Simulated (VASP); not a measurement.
# CdS: relaxation of cell and atoms with LDA

Crystal: CdS.

```
CELL_PARAMETERS angstrom
4.07343 0.00000 0.00000
-2.03672 3.52769 0.00000
0.00000 0.00000 6.63872
ATOMIC_POSITIONS crystal
Cd 0.33333 0.66667 0.99948
Cd 0.66667 0.33333 0.49948
S 0.33333 0.66667 0.37552
S 0.66667 0.33333 0.87552
```

```json
{
  "Program": "VASP 6.6.1",
  "Task": "relaxation of cell and atoms",
  "Functional": "LDA",
  "Potentials or basis": "VASP PAW LDA potentials, release 64 (Cd, S)",
  "Cutoff": "600 eV",
  "k mesh": "6 × 6 × 4",
  "Occupations": "gaussian, width 0.01 eV",
  "Spin": "no spin polarisation",
  "Target pressure": "1 GPa",
  "Dipole correction": "no",
  "Further INCAR settings": "ALGO = Normal; EDIFF = 1e-07; IBRION = 2; EDIFFG = -0.002; NSW = 100; ISIF = 3"
}
```

```json
{
  "Relaxed volume": "23.69 Å³/atom",
  "Relaxed cell": "a = 4.065 Å, b = 4.065 Å, c = 6.623 Å, α = 90.00°, β = 90.00°, γ = 120.00°",
  "Space group after relaxing (to 0.1 Å)": "P6_3mc (No. 186)",
  "Energy change on relaxing (the run minimises the enthalpy)": "+0.8 meV/atom",
  "Ionic steps": "3",
  "Pressure after relaxing": "1.0 GPa",
  "Band gap on the k mesh": "1.07 eV"
}
```

The path:
```tsv
step	energy change (eV)	largest force (eV/Å)	pressure (GPa)	volume (Å³)
1	0.0000	0.0022	0.53	95.40
2	0.0054	0.0005	1.27	94.43
3	0.0030	0.0012	1.00	94.77
```

Final structure:
```
Cd S
1.0
     4.06459    0.00000    0.00000
    -2.03229    3.52004    0.00000
     0.00000    0.00000    6.62347
Cd S
2 2
Direct
  0.33333 0.66667 0.99949
  0.66667 0.33333 0.49949
  0.33333 0.66667 0.37551
  0.66667 0.33333 0.87551
```

Levels at points of the mesh, in eV from the valence-band top:
```tsv
k point	band 16	band 17	band 18	band 19	band 20	band 21
(0.00, 0.00, 0.00)	-0.06	0.00	0.00	1.07	2.64	6.28
(0.50, 0.00, 0.00)	-2.10	-1.48	-0.85	3.63	3.66	4.86
(0.00, 0.00, 0.50)	-0.44	-0.44	-0.44	2.74	2.74	6.02
(0.50, 0.00, 0.50)	-1.51	-1.49	-1.49	3.26	3.26	5.22
```

Run time: 73 s on 1 thread of Intel(R) Xeon(R) 6975P-C (Granite Rapids), on a shared host, peak memory 0.23 GiB.

Caveat: the cell is relaxed towards a set pressure, so the run minimises the enthalpy, not the energy. LDA usually gives volumes a few per cent too small.
